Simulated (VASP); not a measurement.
A run of VASP 6.6.1 is set up as follows.

INCAR

```
PREC     = Accurate       # precision mode
ENCUT    = 520            # plane-wave cutoff, eV
EDIFF    = 1E-7           # SCF threshold, eV
ISMEAR   = 0              # smearing method
SIGMA    = 0.2            # smearing width, eV
LREAL    = F              # projectors in reciprocal space
LASPH    = T              # aspherical terms in the spheres
NELM     = 100            # most SCF steps
ALGO     = Fast           # electronic algorithm
ISIF     = 2              # what is computed and relaxed
LWAVE    = F              # write WAVECAR
LCHARG   = F              # write CHGCAR
GGA      = PE             # functional
NBANDS   = 80             # bands
```

Contents of KPOINTS:

```
Automatic mesh
0
Gamma
  8 4 2
```

File POSCAR:

```
RuPt2
1.0
    1.3893372539     -2.4064046111     -0.0003127288
   -4.1672827963     -2.4059668129     -0.0000382650
    0.0003561818     -0.0007877296    -13.5063042132
Ru Pt
4 8
Direct
    0.5000109287      0.4998084066      0.7500004060
    0.0000085975     -0.0001169614      0.7500010714
    0.9999924971      1.0001616344      0.2499980095
    0.4999831657      0.5001369927      0.2500026737
    0.4999770009      0.8335541458      0.9120973813
   -0.0000166542      0.3335591230      0.9121091571
    1.0000712428      0.6664486932      0.4121009076
    0.5000839358      0.1664460809      0.4121023595
    0.4999210743      0.8335504045      0.5879031895
   -0.0000778519      0.3335555054      0.5878908222
    1.0000250090      0.6664503723      0.0878972500
    0.5000210543      0.1664456028      0.0878967725
```

Potentials or basis: VASP PAW PBE potentials, release 64 (Ru_pv, Pt).

Launch:

```console
$ cat potpaw_PBE.64/Ru_pv/POTCAR potpaw_PBE.64/Pt/POTCAR > POTCAR
$ mpirun -np 1 vasp_std > vasp.out
```

(1) Estimate the largest force.

(2) What does it give for the band gap on the k mesh?

(3) What does it give for the pressure?

Answers

(1) 0.006 eV/Å.

(2) zero (band 68 reaches 12.07 eV, above the bottom of band 69 at 10.70 eV).

(3) -0.4 GPa.

Caveat: spin-orbit coupling is left out, which moves the levels of the heavy elements.

The PBE single point behind this (12 atoms in its input) took 26 min (wall time) on one MPI rank of AMD EPYC 7R13. The host was shared with other jobs.
